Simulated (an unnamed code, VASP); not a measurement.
AlH2 in VASP and in the unnamed code

File INCAR:

```
SYSTEM = AlH2
  ALGO = Normal
  EDIFF = 1E-6
  EDIFFG = -0.04
  ENCUT = 600
  GGA = PE
  IBRION = 2
  ISIF = 3
  ISMEAR = 0
  LASPH = .TRUE.
  LCHARG = .FALSE.
  LREAL = .FALSE.
  LWAVE = .FALSE.
  NELM = 100
  NSW = 90
  PREC = Accurate
  SIGMA = 0.1
```

The input KPOINTS:

```
k-points
0
G
  8 8 4
  0 0 0
```

Contents of POSCAR:

```
AlH2
1.0
    2.4342266400      0.0000000000      0.0000000000
    0.0000000000      2.4342266400      0.0000000000
    0.0000000000      0.0000000000      4.6507874900
Al H
1 2
Direct
    0.0000000000      0.0000000000      0.0000000000
    0.5000000000      0.5000000000      0.2700000100
    0.5000000000      0.5000000000      0.7299999900
```

Input for the unnamed code:

```yaml
crystal:
  lattice:
    - [2.43422664, 0.0, 0.0]
    - [0.0, 2.43422664, 0.0]
    - [0.0, 0.0, 4.65078749]
  atoms:
    - { symbol: Al, position: [0.0, 0.0, 0.0] }
    - { symbol: H, position: [0.5, 0.5, 0.27000001] }
    - { symbol: H, position: [0.5, 0.5, 0.72999999] }
basis:
  ecutwfc: 420
kpoints:
  mp_grid: { grid: [8, 8, 4] }
hamiltonian:
  xc: pbe
scf:
  occupations: { method: gaussian, width: 0.1 }
  lower_state_search: "off"
output:
  forces: true
  stress: true
  eigenvalues: true
relax:
  adjacent_minimum: "off"
  f_tol: 0.04
  max_steps: 70
  cell: { stress_tol: 0.4 }
```

Change from the starting cell: species swapped into the FeSi2 type (P4/mmm, No. 123).

Alike in both runs: task relaxation of cell and atoms; functional PBE; k mesh 8 × 8 × 4; occupations gaussian, width 0.1 eV; no spin polarisation.

|  | VASP | unnamed code |
| --- | --- | --- |
| version | VASP 6.6.1 | unnamed code |
| potentials or method | VASP PAW PBE potentials, release 64 (Al, H), cutoff 600 eV | scalar-relativistic, plane waves, PAW |
| valence electrons in the cell | 5 | 5 |

|  | VASP | unnamed code | unnamed code less VASP |
| --- | --- | --- | --- |
| gap on the k mesh at the Fermi level, each at its own relaxed structure (eV) | none | none | - |
| relaxed volume (Å³/atom) | 10.59 | 10.47 | -0.126 |
| relaxed cell length with the largest relative difference (Å) | 4.758 | 4.716 | -0.0416 |

A gap of «none» marks a metal or a gap that the smearing closes.

Noted on VASP's run: the volume moved by over 15 %.

Run times:

|  | VASP | unnamed code |
| --- | --- | --- |
| wall time | not given | 3.4 s |
| run on | 1 core | 1 thread |
| processor | AMD EPYC 7R13 (Zen 3) | Intel Xeon 6975P-C (Granite Rapids) |
| launch command | `mpirun -np 1 vasp_std > vasp.out` | `dft run input.yaml --threads 1 --pin off --max-ram 2560MiB --backend cpu --events-out ev --progress --plain --runs-dir out` |

Each time is that of a single run on a shared host, so it is rough. The unnamed code's time covers its whole relaxation, of 6 steps. The unnamed code was a development build.
